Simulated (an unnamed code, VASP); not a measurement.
**CaAl4O: VASP beside the unnamed code**

```
Ca Al O
1.0
     2.77043   -4.15513    0.00000
     2.77043    4.15513    0.00000
     0.00000    0.00000    4.66139
Ca Al O
1 4 1
Direct
  0.00000 0.00000 0.00000
  0.65399 0.34601 0.00000
  0.34601 0.65399 0.00000
  0.50000 0.00000 0.50000
  0.00000 0.50000 0.50000
  0.50000 0.50000 0.50000
```

Change from the starting cell: species swapped into the HoAlNi4 type (Cmmm, No. 65).

Alike in both runs: task relaxation of cell and atoms; functional PBE; k mesh 8 × 8 × 8; occupations gaussian, width 0.1 eV; no spin polarisation.

|  | VASP | unnamed code |
| --- | --- | --- |
| version | VASP 6.6.1 | unnamed code |
| potentials or method | VASP PAW PBE potentials, release 64 (Ca_sv, Al, O) | scalar-relativistic, plane waves, PAW |
| plane-wave cutoff (eV) | 600 | 420 |
| valence electrons in the cell | 28 | 28 |

The unnamed code gave:

* gap on the k mesh at the Fermi level, each at its own relaxed structure (eV): none
* relaxed volume (Å³/atom): 17.86
* relaxed length of the cell vector where the two differ most in proportion (Å): 4.664

Q: What did VASP give for the same quantities?

A: gap on the k mesh at the Fermi level, each at its own relaxed structure (eV): none; relaxed volume (Å³/atom): 17.85; relaxed length of the cell vector where the two differ most in proportion (Å): 4.658.

A gap of «none» marks a metal or a gap that the smearing closes.

Cost of the runs:

- unnamed code: 174 s of wall time on 1 thread of an Intel Xeon at 2.5 GHz (Skylake/Cascade Lake), started by `dft run input.yaml --threads 1 --pin off --max-ram 2560MiB --backend cpu --events-out ev --progress --plain --runs-dir out`.

Each run was timed once on a host shared with other jobs, which can slow it. The unnamed code's time covers its whole relaxation, of 6 steps. The unnamed code was a development build. These times show the scale of the cost.
